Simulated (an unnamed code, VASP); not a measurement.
# Two plane-wave programs on Li

File INCAR:

```
ALGO = Normal
EDIFF = 1E-6
ENCUT = 520
GGA = CA
GGA_COMPAT = False
ISIF = 2
ISMEAR = -1
LASPH = True
LCHARG = False
LORBIT = 11
LORBMOM = True
LREAL = False
LSORBIT = True
LWAVE = False
MAGMOM = 0 0 0 0 0 0
NBANDS = 18
NELM = 150
PREC = Accurate
SIGMA = 0.1
```

File KPOINTS:

```
k-points
0
Gamma
  12 12 7
```

The input POSCAR:

```
Li
1.0
    2.9970132647      0.0000000000      0.0000000000
   -1.4985066324      2.5954896227      0.0000000000
    0.0000000000      0.0000000000      4.8889619042
Li
2
Direct
    0.3333333333      0.6666666667      0.2500000000
    0.6666666667      0.3333333333      0.7500000000
```

Input for the unnamed code:

```yaml
crystal:
  lattice:
    - [2.9970132647, 0.0, 0.0]
    - [-1.4985066324, 2.5954896227, 0.0]
    - [0.0, 0.0, 4.8889619042]
  atoms:
    - { symbol: Li, position: [0.3333333333, 0.6666666667, 0.25] }
    - { symbol: Li, position: [0.6666666667, 0.3333333333, 0.75] }
hamiltonian:
  xc: lda
  pseudopotentials:
    kind: paw_fr
    paw:
      Li: "pseudopotentials/Li.paw"
basis:
  ecutwfc: 420
  fft_grid_basis: typed
kpoints:
  mp_grid: { grid: [12, 12, 7], shift: [0, 0, 0] }
magnetization:
  noncollinear: true
  spin_orbit: true
scf:
  occupations: { method: fermi_dirac, width: 0.1 }
output:
  write_density: true
  write_potential: true
  elf: true
  volumetric_format: npy
```

Alike in both runs: task single point; functional LDA; k mesh 12 × 12 × 7; occupations fermi-dirac, width 0.1 eV; non-collinear spin, spin-orbit coupling.

```csv
,VASP,unnamed code
version,VASP 6.6.1,unnamed code
potentials or method,"VASP PAW LDA potentials, release 64 (Li_sv), cutoff 520 eV","plane waves (420 eV) with PAW, fully relativistic with spin-orbit coupling"
valence electrons in the cell,6,6
```

```csv
,VASP,unnamed code,unnamed code less VASP
net moment per atom (μB),0.00,0.00,0.000
```

LDA's correlation is that of Perdew and Zunger in VASP and of Perdew and Wang (1992) in the unnamed code.

Noted on VASP's run: the cutoff is short for stress, so the pressure is rough.

Cost of the runs:

- unnamed code: 2.3 s of wall time on 2 threads of an Intel Xeon 6975P-C (Granite Rapids).

Each run was timed once on a host shared with other jobs, which can slow it. A time includes anything else that the run computed. The unnamed code was a development build.
